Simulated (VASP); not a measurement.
Input of a VASP 6.6.1 run:

Contents of INCAR:

```
SYSTEM = La
ALGO     = Normal         ! electronic algorithm
EDIFF    = 1E-6           ! SCF threshold, eV
ENCUT    = 520            ! plane-wave cutoff, eV
GGA      = PS             ! functional
ISIF     = 2              ! what is computed and relaxed
ISMEAR   = -1             ! smearing method
LASPH    = .True.         ! aspherical terms in the spheres
LCHARG   = .False.        ! write CHGCAR
LREAL    = .False.        ! projectors in reciprocal space
LWAVE    = .False.        ! write WAVECAR
NBANDS   = 54             ! bands
NELM     = 100            ! most SCF steps
PREC     = Accurate       ! precision mode
SIGMA    = 0.1            ! smearing width, eV
```

Contents of KPOINTS:

```
k-points
0
Gamma
  5 5 5
  0 0 0
```

The input POSCAR:

```
La
1.0
    6.4634550875      0.0000000000      0.0000000000
    0.0000000000      6.4634550875      0.0000000000
    0.0000000000      0.0000000000      6.4634550875
La
8
Direct
    0.0000000000      0.0000000000      0.0000000000
    0.5000000000      0.5000000000      0.5000000000
    0.2500000000      0.0000000000      0.5000000000
    0.7500000000      0.0000000000      0.5000000000
    0.5000000000      0.2500000000      0.0000000000
    0.5000000000      0.7500000000      1.0000000000
    1.0000000000      0.5000000000      0.2500000000
    1.0000000000      0.5000000000      0.7500000000
```

Potentials or basis: VASP PAW PBE potentials, release 64 (La).

Launch:

```sh
$ cat potpaw_PBE.64/La/POTCAR > POTCAR
$ mpirun -np 1 vasp_std > vasp.out
```

**Question.** What does it give for the pressure?

**Answer.** -0.2 GPa.

**Question.** Estimate the band gap on the k mesh.

**Answer.** Zero (bands 44 and 45 overlap by 0.18 eV).

Caveat: the PAW data sets were made with another functional, which shifts forces and pressure a little; spin-orbit coupling is left out, which moves the levels of the heavy elements.

The PBEsol single point behind this (8 atoms in its input) took 5.5 min of wall time on one MPI rank of Intel Xeon Platinum 8259CL (Skylake/Cascade Lake). The host was shared, so the time is rough.
